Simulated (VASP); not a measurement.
Here is a VASP 6.6.1 calculation.

The input INCAR:

```
  ALGO = Normal
  EDIFF = 1E-7
  ENCUT = 520
  GGA = PE
  ISIF = 2
  ISMEAR = 0
  LASPH = True
  LCHARG = True
  LELF = True
  LREAL = False
  LVHAR = True
  LWAVE = False
  NBANDS = 30
  NELM = 60
  PREC = Accurate
  SIGMA = 0.15
```

Contents of KPOINTS:

```
k-points
0
Gamma
  3 3 2
```

File POSCAR:

```
Al3S4I
1.0
    6.1228268135      0.0000000000      0.0000000000
   -3.0614134068      5.3025235635      0.0000000000
    0.0000000000      0.0000000000      7.5284250648
Al S I
3 4 1
Direct
    0.4801317952      0.0000000000      0.5000000000
    0.0000000000      0.4801317952      0.5000000000
    0.5198682048      0.5198682048      0.5000000000
    0.3333333333      0.6666666667      0.7094573909
    0.3333333333      0.6666666667      0.2905426091
    0.6666666667      0.3333333333      0.2905426091
    0.6666666667      0.3333333333      0.7094573909
    0.0000000000      0.0000000000      0.5000000000
```

Potentials or basis: VASP PAW PBE potentials, release 64 (Al, S, I).

Run with:

```sh
$ cat potpaw_PBE.64/Al/POTCAR potpaw_PBE.64/S/POTCAR potpaw_PBE.64/I/POTCAR > POTCAR
$ mpirun -np 1 vasp_std > vasp.out
```

Problem. Predict the pressure.

Solution. 0.0 GPa.

Problem. Estimate the largest force.

Solution. 0.042 eV/Å.

Stress tensor (GPa, compression positive):
```
 0.05  0.00  0.00
 0.00  0.05  0.00
 0.00  0.00 -0.03
```

Caveat: this functional lacks dispersion, which binds layers or chains, so the pressure and a relaxed spacing across them are unreliable.

Run time: the PBE single point behind this (8 atoms in its input) took 33 s of wall time on one MPI rank of Intel Xeon 6975P-C (Granite Rapids). The host was shared, so the time is rough.
